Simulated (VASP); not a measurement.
# AlRu (I4/mmm) in VASP: a series of runs

AlRu is run at these levels: PBE; tasks: single point.

Everything below comes from runs of VASP 6.6.1. Logs are shortened: lines on timing, memory, paths and dates and some standing lists are left out, and cuts for length are marked.

## 1. The cell of the first run

The structure is tetragonal, space group I4/mmm (No. 139). Conventional cell: a = 4.248 Å, b = 4.248 Å, c = 6.008 Å, α = 90.00°, β = 90.00°, γ = 90.00°. Al (site symmetry mmm) has 8 Ru at 2.48 to 2.74 Å and 6 Al at 3.00 Å within 3.3 Å. Within 3.3 Å of Ru (site symmetry 4mm) lie 8 Al at 2.48 to 2.74 Å and 5 Ru at 2.55 to 3.04 Å.

## 2. Single point, PBE (atoms displaced along a vibrational mode)

Contents of INCAR:

```
SYSTEM = AlRu
ALGO = Fast ; EDIFF = 1E-7
ENCUT = 520 ; GGA = PE
ISIF = 2 ; ISMEAR = 0
LASPH = .True. ; LCHARG = .False.
LREAL = .False. ; LWAVE = .False.
NBANDS = 25 ; NELM = 60
PREC = Accurate ; SIGMA = 0.15
```

Contents of KPOINTS:

```
k-points
0
Gamma
  18 18 18
  0 0 0
```

Contents of POSCAR:

```
AlRu
1.0
   -3.0040847246      0.0000000000     -3.0040847246
    0.0000000000     -3.0040847246     -3.0040847246
   -3.0040847246     -3.0040847246      0.0000000000
Al Ru
2 2
Direct
    0.5000000000      0.5000000000      0.5000000000
    0.0000000000      0.0000000000      0.0000000000
    0.2874490104      0.2125509896      0.2874490104
    0.7125509896      0.7874490104      0.7125509896
```

Potentials or basis: VASP PAW PBE potentials, release 64 (Al, Ru_pv).

Run with:

```console
$ cat potpaw_PBE.64/Al/POTCAR potpaw_PBE.64/Ru_pv/POTCAR > POTCAR
$ mpirun -np 1 vasp_std > vasp.out
```

OUTCAR:

```text
SYSTEM = AlRu
   EDIFF = 1E-7
   ENCUT = 520
   GGA = PE
   ISIF = 2
   ISMEAR = 0
   LASPH = .True.
   LREAL = .False.
   NELM = 60
   PREC = Accurate

 ion  position               nearest neighbor table
   1  0.500  0.500  0.500-   3 2.48   3 2.48   4 2.48   4 2.48   3 2.74   4 2.74   3 2.74   4 2.74
                             2 3.00   2 3.00   2 3.00   2 3.00   2 3.00   2 3.00
   2  0.000  0.000  0.000-   4 2.48   4 2.48   3 2.48   3 2.48   4 2.74   4 2.74   3 2.74   3 2.74
                             1 3.00   1 3.00   1 3.00   1 3.00   1 3.00   1 3.00
   3  0.287  0.213  0.287-   2 2.48   2 2.48   1 2.48   1 2.48   4 2.55   2 2.74   1 2.74   2 2.74
                             1 2.74   4 3.04   4 3.04   4 3.04   4 3.04
   4  0.713  0.787  0.713-   1 2.48   1 2.48   2 2.48   2 2.48   3 2.55   1 2.74   1 2.74   2 2.74
                             2 2.74   3 3.04   3 3.04   3 3.04   3 3.04

  LATTYP: Found a face centered cubic cell.
 ALAT       =     6.0081694492

  Lattice vectors:

 A1 = (  -3.0040847246,   0.0000000000,  -3.0040847246)
 A2 = (   0.0000000000,  -3.0040847246,  -3.0040847246)
 A3 = (  -3.0040847246,  -3.0040847246,   0.0000000000)

Analysis of symmetry for initial positions (statically):
=====================================================================
 Subroutine PRICEL returns:
 Original cell was already a primitive cell.

 Routine SETGRP: Setting up the symmetry group for a
 face centered cubic supercell.

 Subroutine GETGRP returns: Found 16 space group operations
 (whereof  8 operations were pure point group operations)
 out of a pool of 48 trial point group operations.

The static configuration has the point symmetry D_2h.
 The point group associated with its full space group is D_4h.

Analysis of symmetry for dynamics (positions and initial velocities):
=====================================================================
 Subroutine PRICEL returns:
 Original cell was already a primitive cell.

 Routine SETGRP: Setting up the symmetry group for a
 face centered cubic supercell.

 Subroutine GETGRP returns: Found 16 space group operations
 (whereof  8 operations were pure point group operations)
 out of a pool of 48 trial point group operations.

The dynamic configuration has the point symmetry D_2h.
 The point group associated with its full space group is D_4h.

 Subroutine INISYM returns: Found 16 space group operations
 (whereof  8 operations are pure point group operations),
 and found     1 'primitive' translations

----------------------------------------------------------------------------------------

                                     Primitive cell

  volume of cell :      54.2209

  direct lattice vectors                    reciprocal lattice vectors
    -3.004084725  0.000000000 -3.004084725    -0.166440046  0.166440046 -0.166440046
     0.000000000 -3.004084725 -3.004084725     0.166440046 -0.166440046 -0.166440046
    -3.004084725 -3.004084725  0.000000000    -0.166440046 -0.166440046  0.166440046

  length of vectors
     4.248417360  4.248417360  4.248417360     0.288282616  0.288282616  0.288282616

  position of ions in fractional coordinates (direct lattice)
     0.500000000  0.500000000  0.500000000
     0.000000000  0.000000000  0.000000000
     0.287449010  0.212550990  0.287449010
     0.712550990  0.787449010  0.712550990

  ion indices of the primitive-cell ions
   primitive index   ion index
                 1           1
                 2           2
                 3           3
                 4           4

----------------------------------------------------------------------------------------

 KPOINTS: k-points

Automatic generation of k-mesh.
 Grid dimensions read from file:
 generate k-points for:   18   18   18

 Generating k-lattice:

  Cartesian coordinates                     Fractional coordinates (reciprocal lattice)
    -0.009246669  0.009246669 -0.009246669     0.055555556  0.000000000  0.000000000
     0.009246669 -0.009246669 -0.009246669     0.000000000  0.055555556  0.000000000
    -0.009246669 -0.009246669  0.009246669     0.000000000  0.000000000  0.055555556

  Length of vectors
     0.016015701  0.016015701  0.016015701

  Shift w.r.t. Gamma in fractional coordinates (k-lattice)
     0.000000000  0.000000000  0.000000000

 Subroutine IBZKPT returns following result:
 ===========================================

 Found    480 irreducible k-points:

 Following reciprocal coordinates:
            Coordinates               Weight
  0.000000  0.000000  0.000000      1.000000
  0.055556  0.000000  0.000000      8.000000
  0.111111  0.000000  0.000000      8.000000
  0.166667  0.000000  0.000000      8.000000
  0.222222  0.000000  0.000000      8.000000
  0.277778  0.000000  0.000000      8.000000
[... 16 lines left out ...]
  0.388889  0.055556  0.000000     16.000000
  0.055556  0.000000  0.388889      8.000000
 [... further k-points ...]
   k-points           NKPTS =    480   k-points in BZ     NKDIM =    480   number of bands    NBANDS=     25
   number of dos      NEDOS =    301   number of ions     NIONS =      4
   total plane-waves  NPLWV =  32768
   dimension x,y,z NGX =    32 NGY =   32 NGZ =   32
   dimension x,y,z NGXF=    64 NGYF=   64 NGZF=   64
   ions per type =               2   2
   NGX,Y,Z   is equivalent  to a cutoff of  12.52, 12.52, 12.52 a.u.
   NGXF,Y,Z  is equivalent  to a cutoff of  25.04, 25.04, 25.04 a.u.
 SYSTEM =  AlRu
   PREC   = accura    normal or accurate (medium, high low for compatibility)
   ISTART =      0    job   : 0-new  1-cont  2-samecut
   ICHARG =      2    charge: 1-file 2-atom 10-const
   ISPIN  =      1    spin polarized calculation?
   LNONCOLLINEAR =      F non collinear calculations
   LSORBIT =      F    spin-orbit coupling
   LASPH  =      T    aspherical Exc in radial PAW
   ENCUT  =  520.0 eV  38.22 Ry    6.18 a.u.   7.90  7.90  7.90*2*pi/ulx,y,z
   NELM   =     60;   NELMIN=  2; NELMDL= -5     # of ELM steps
   EDIFF  = 0.1E-06   stopping-criterion for ELM
   LREAL  =      F    real-space projection
   EDIFFG = 0.1E-05   stopping-criterion for IOM
   NSW    =      0    number of steps for IOM
   IBRION =     -1    ionic relax: 0-MD 1-quasi-New 2-CG
   NFREE  =      0    steps in history (QN), initial steepest desc. (CG)
   ISIF   =      2    stress and relaxation
   ISYM   =      2    0-nonsym 1-usesym 2-fastsym
   POTIM  = 0.5000    time-step for ionic-motion
   TEBEG  =    0.0;   TEEND  =   0.0 temperature during run
   PSTRESS=    0.0 pullay stress
   NELECT =      34.0000    total number of electrons
   NUPDOWN=      -1.0000    fix difference up-down
   EMIN   =  10.00;   EMAX   =-10.00  energy-range for DOS
   EFERMI =   0.00;   METHOD = LEGACY
   ISMEAR =     0;   SIGMA  =   0.15  broadening in eV -4-tet -1-fermi 0-gaus
   EFERMI_NEDOS =   21; number of points for ismear=-14 and -15
   IALGO  =     68    algorithm
   IMIX   =      4    mixing-type and parameters
     AMIX     =   0.40;   BMIX     =  1.00
     AMIX_MAG =   1.60;   BMIX_MAG =  1.00
  volume/ion in A,a.u.               =      13.56        91.48
  Fermi-wavevector in a.u.,A,eV,Ry     =   1.401239  2.647958 26.714651  1.963471
  Thomas-Fermi vector in A             =   2.524120
   LORBIT       =      0    0 simple, 1 ext, 2 COOP (PROOUT), +10 PAW based schemes
   GGA     = PE    functional components
   LHFCALC =     F    Hartree Fock is set to
   AEXX    =    0.0000 exact exchange contribution
   IVDW    =     0    specifies the selected vdW correction
   LEPSILON=     F    determine dielectric tensor
   LRPA    =     F    only Hartree local field effects (RPA)
 non-spin polarized calculation
 RMM-DIIS sequential band-by-band and
 Gauss-broadening in eV      SIGMA  =   0.15
  energy-cutoff  :      520.00
  volume of cell :       54.22
 maximum number of plane-waves:      1476
   NGX = 15   NGY = 15   NGZ = 15

 number of electron      33.9999994 magnetization

 Free energy of the ion-electron system (eV)
  ---------------------------------------------------
  ext. energy  EPLUGINS =         0.00000000
  ---------------------------------------------------
  free energy    TOTEN  =       -27.84626120 eV

  energy without entropy =      -27.81908019  energy(sigma->0) =      -27.83267070

 E-fermi :  10.7499     XC(G=0): -12.4728

 val. band max:       10.7478053298   @ k =   0.4444   0.0000   0.5000
 cond. band min:      10.7520513049   @ k =   0.1111   0.0556   0.4444
 fundamental gap:      0.0042459750
 Fermi energy:        10.7498871476

 k-point     1 :       0.0000    0.0000    0.0000
  band No.  band energies     occupation
      1     -31.6054      2.00000
      2     -31.3388      2.00000
      3     -31.3388      2.00000
      4     -31.2464      2.00000
      5     -31.2464      2.00000
      6     -31.1505      2.00000
[... 17 lines left out ...]
     24      17.9111      0.00000
     25      18.6519      0.00000

 k-point     2 :       0.0556    0.0000    0.0000
  band No.  band energies     occupation
      1     -31.6053      2.00000
      2     -31.3384      2.00000
      3     -31.3383      2.00000
      4     -31.2470      2.00000
      5     -31.2469      2.00000
      6     -31.1508      2.00000
[... 17 lines left out ...]
     24      17.8641      0.00000
     25      18.7224      0.00000

 k-point     3 :       0.1111    0.0000    0.0000
  band No.  band energies     occupation
      1     -31.6050      2.00000
      2     -31.3375      2.00000
      3     -31.3370      2.00000
      4     -31.2489      2.00000
      5     -31.2484      2.00000
      6     -31.1515      2.00000
[... 552 lines left out ...]
 k-point    23 :       0.3889    0.0556    0.0000
  band No.  band energies     occupation
      1     -31.6043      2.00000
      2     -31.3315      2.00000
      3     -31.3198      2.00000
      4     -31.2716      2.00000
      5     -31.2601      2.00000
      6     -31.1547      2.00000
[... 17 lines left out ...]
     24      17.8852      0.00000
     25      19.8252      0.00000

 k-point    24 :       0.0556    0.0000    0.3889
  band No.  band energies     occupation
      1     -31.6013      2.00000
      2     -31.3401      2.00000
      3     -31.3353      2.00000
      4     -31.2546      2.00000
      5     -31.2521      2.00000
      6     -31.1586      2.00000
[... 17 lines left out ...]
     24      17.6781      0.00000
     25      20.1843      0.00000

 [... further k-points ...]

------------------------ aborting loop because EDIFF is reached ----------------------------------------

  FORCE on cell =-STRESS in cart. coord.  units (eV):
  Direction    XX          YY          ZZ          XY          YZ          ZX
  --------------------------------------------------------------------------------------
  -------------------------------------------------------------------------------------
  Total        4.7756264      1.7997720      1.7997720      0.0000000     -0.0000000      0.0000000
  in kB      141.1153974     53.1816193     53.1816193      0.0000000     -0.0000000      0.0000000
  external PRESSURE =      82.4928787 kB  Pullay stress =       0.0000000 kB

 VOLUME and BASIS-vectors are now :
 -----------------------------------------------------------------------------
  energy-cutoff  :      520.00
  volume of cell :       54.22
      direct lattice vectors                 reciprocal lattice vectors
    -3.004084725  0.000000000 -3.004084725    -0.166440046  0.166440046 -0.166440046
     0.000000000 -3.004084725 -3.004084725     0.166440046 -0.166440046 -0.166440046
    -3.004084725 -3.004084725  0.000000000    -0.166440046 -0.166440046  0.166440046

 POSITION                                       TOTAL-FORCE (eV/Angst)
 -----------------------------------------------------------------------------------
     -3.00408     -3.00408     -3.00408        -0.000000      0.000000     -0.000000
      0.00000      0.00000      0.00000        -0.000000      0.000000     -0.000000
     -1.72704     -1.50204     -1.50204         3.603169     -0.000000      0.000000
     -4.28113     -4.50613     -4.50613        -3.603169     -0.000000      0.000000
 -----------------------------------------------------------------------------------
    total drift:                               -0.000000      0.000000     -0.000000

  FREE ENERGIE OF THE ION-ELECTRON SYSTEM (eV)
  ---------------------------------------------------
  free  energy   TOTEN  =       -27.8462612042 eV

  energy  without entropy=      -27.8190801911  energy(sigma->0) =      -27.83267070
```

It took 6.3 min on 1 thread of AMD EPYC 9R14 (Zen 4), shared host; peak memory 0.57 GiB.

What came out:

- Free energy: -27.8463 eV
- Pressure: 8.2 GPa
- Largest force: 3.603 eV/Å
- Band gap on the k mesh: zero (bands 17 and 18 overlap by 1.72 eV)

Forces in eV/Å, atoms in the order of the input:
```
Al   0.000  0.000  0.000
Al   0.000  0.000  0.000
Ru   3.603  0.000  0.000
Ru  -3.603  0.000  0.000
```

Caveat: the cell differs from its parent crystal (atoms displaced along a vibrational mode); the stress differs along the axes, from 5 to 14 GPa; forces of over 1 eV/Å act on the atoms, so gaps and moduli don't describe the material at rest.

## 3. Single point, PBE (atoms displaced along a vibrational mode)

Contents of INCAR:

```
PREC     = Accurate       # precision mode
ENCUT    = 500            # plane-wave cutoff, eV
EDIFF    = 1E-6           # SCF threshold, eV
ISMEAR   = 0              # smearing method
SIGMA    = 0.15           # smearing width, eV
LREAL    = False          # projectors in reciprocal space
LASPH    = True           # aspherical terms in the spheres
NELM     = 120            # most SCF steps
ALGO     = Normal         # electronic algorithm
ISIF     = 2              # what is computed and relaxed
LWAVE    = False          # write WAVECAR
LCHARG   = False          # write CHGCAR
GGA      = PE             # functional
NBANDS   = 25             # bands
GGA_COMPAT= False
```

Contents of KPOINTS:

```
regular mesh
0
Gamma
  18 18 18
```

POSCAR: that of step 2 with these lines changed.

```diff
@@ -10,3 +10,3 @@
     0.0000000000      0.0000000000      0.0000000000
-    0.2874490104      0.2125509896      0.2874490104
-    0.7125509896      0.7874490104      0.7125509896
+    0.2812075086      0.2187924914      0.2812075086
+    0.7187924914      0.7812075086      0.7187924914
```

Potentials or basis: VASP PAW PBE potentials, release 64 (Al, Ru_pv).

Run with:

```console
$ cat potpaw_PBE.64/Al/POTCAR potpaw_PBE.64/Ru_pv/POTCAR > POTCAR
$ mpirun -np 1 vasp_std > vasp.out
```

OUTCAR:

```text
PREC = Accurate
   ENCUT = 500
   EDIFF = 1E-6
   ISMEAR = 0
   LREAL = False
   LASPH = True
   NELM = 120
   ISIF = 2
   GGA = PE

 ion  position               nearest neighbor table
   1  0.500  0.500  0.500-   3 2.50   3 2.50   4 2.50   4 2.50   3 2.71   4 2.71   3 2.71   4 2.71
                             2 3.00   2 3.00   2 3.00   2 3.00   2 3.00   2 3.00
   2  0.000  0.000  0.000-   4 2.50   4 2.50   3 2.50   3 2.50   4 2.71   4 2.71   3 2.71   3 2.71
                             1 3.00   1 3.00   1 3.00   1 3.00   1 3.00   1 3.00
   3  0.281  0.219  0.281-   2 2.50   2 2.50   1 2.50   1 2.50   4 2.63   1 2.71   1 2.71   2 2.71
                             2 2.71   4 3.03   4 3.03   4 3.03   4 3.03
[... 878 lines left out ...]
  -------------------------------------------------------------------------------------
  Total        3.1207090      1.2606342      1.2606342     -0.0000000      0.0000000     -0.0000000
  in kB       92.2141002     37.2505894     37.2505894     -0.0000000      0.0000000     -0.0000000
  external PRESSURE =      55.5717597 kB  Pullay stress =       0.0000000 kB

 VOLUME and BASIS-vectors are now :
 -----------------------------------------------------------------------------
  energy-cutoff  :      500.00
  volume of cell :       54.22
      direct lattice vectors                 reciprocal lattice vectors
    -3.004084725  0.000000000 -3.004084725    -0.166440046  0.166440046 -0.166440046
     0.000000000 -3.004084725 -3.004084725     0.166440046 -0.166440046 -0.166440046
    -3.004084725 -3.004084725  0.000000000    -0.166440046 -0.166440046  0.166440046

 POSITION                                       TOTAL-FORCE (eV/Angst)
 -----------------------------------------------------------------------------------
     -3.00408     -3.00408     -3.00408        -0.000000      0.000000      0.000000
      0.00000      0.00000      0.00000        -0.000000      0.000000     -0.000000
     -1.68954     -1.50204     -1.50204         2.691976      0.000000     -0.000000
     -4.31863     -4.50613     -4.50613        -2.691976      0.000000     -0.000000
 -----------------------------------------------------------------------------------
    total drift:                                0.000000      0.000000     -0.000000

  FREE ENERGIE OF THE ION-ELECTRON SYSTEM (eV)
  ---------------------------------------------------
  free  energy   TOTEN  =       -28.0808241752 eV

  energy  without entropy=      -28.0511325739  energy(sigma->0) =      -28.06597837
```

OSZICAR:

```text
N       E                     dE             d eps       ncg     rms          rms(c)
DAV:   1     0.291118364599E+03    0.29112E+03   -0.18665E+04 25048   0.129E+03
DAV:   2    -0.219200338344E+02   -0.31304E+03   -0.30177E+03 25441   0.386E+02
DAV:   3    -0.293269423352E+02   -0.74069E+01   -0.72509E+01 29425   0.615E+01
DAV:   4    -0.294084109465E+02   -0.81469E-01   -0.81385E-01 28607   0.624E+00
DAV:   5    -0.294102227555E+02   -0.18118E-02   -0.18117E-02 30471   0.909E-01    0.176E+01
DAV:   6    -0.282691715837E+02    0.11411E+01   -0.62254E+00 25108   0.205E+01    0.353E+00
DAV:   7    -0.281154079502E+02    0.15376E+00   -0.58691E-01 25287   0.638E+00    0.319E+00
DAV:   8    -0.280821909354E+02    0.33217E-01   -0.55649E-02 28583   0.169E+00    0.448E-01
DAV:   9    -0.280808421771E+02    0.13488E-02   -0.30929E-03 27613   0.498E-01    0.170E-01
DAV:  10    -0.280808247377E+02    0.17439E-04   -0.20290E-04 29961   0.102E-01    0.949E-02
DAV:  11    -0.280808259455E+02   -0.12077E-05   -0.34474E-05 28536   0.694E-02    0.847E-03
DAV:  12    -0.280808246272E+02    0.13183E-05   -0.38432E-06 26030   0.251E-02    0.635E-03
DAV:  13    -0.280808241752E+02    0.45196E-06   -0.19504E-07 13376   0.355E-03
   1 F= -.28080824E+02 E0= -.28065978E+02  d E =-.296916E-01
```

stdout:

```text
POSCAR found type information on POSCAR AlRu
 POSCAR found :  2 types and       4 ions
 scaLAPACK will be used
 LDA part: xc-table for (Slater+PW92), standard interpolation
 POSCAR, INCAR and KPOINTS ok, starting setup
 FFT: planning ... GRIDC
 FFT: planning ... GRID_SOFT
 FFT: planning ... GRID
 WAVECAR not read
 entering main loop
```

Wall time 5.2 min (1 thread of Oxide Virtual Turin-like, shared host); peak memory 0.54 GiB.

Results:

| Quantity | Value |
| --- | --- |
| Free energy | -28.0808 eV |
| Pressure | 5.6 GPa |
| Largest force | 2.692 eV/Å |
| Band gap on the k mesh | zero (bands 17 and 18 overlap by 1.93 eV) |

Forces on the atoms (eV/Å):
```
Al   0.000  0.000  0.000
Al   0.000  0.000  0.000
Ru   2.692  0.000  0.000
Ru  -2.692  0.000  0.000
```

Caveat: the cell differs from its parent crystal (atoms displaced along a vibrational mode); the stress differs along the axes, from 4 to 9 GPa; forces of over 1 eV/Å act on the atoms, so gaps and moduli don't describe the material at rest.
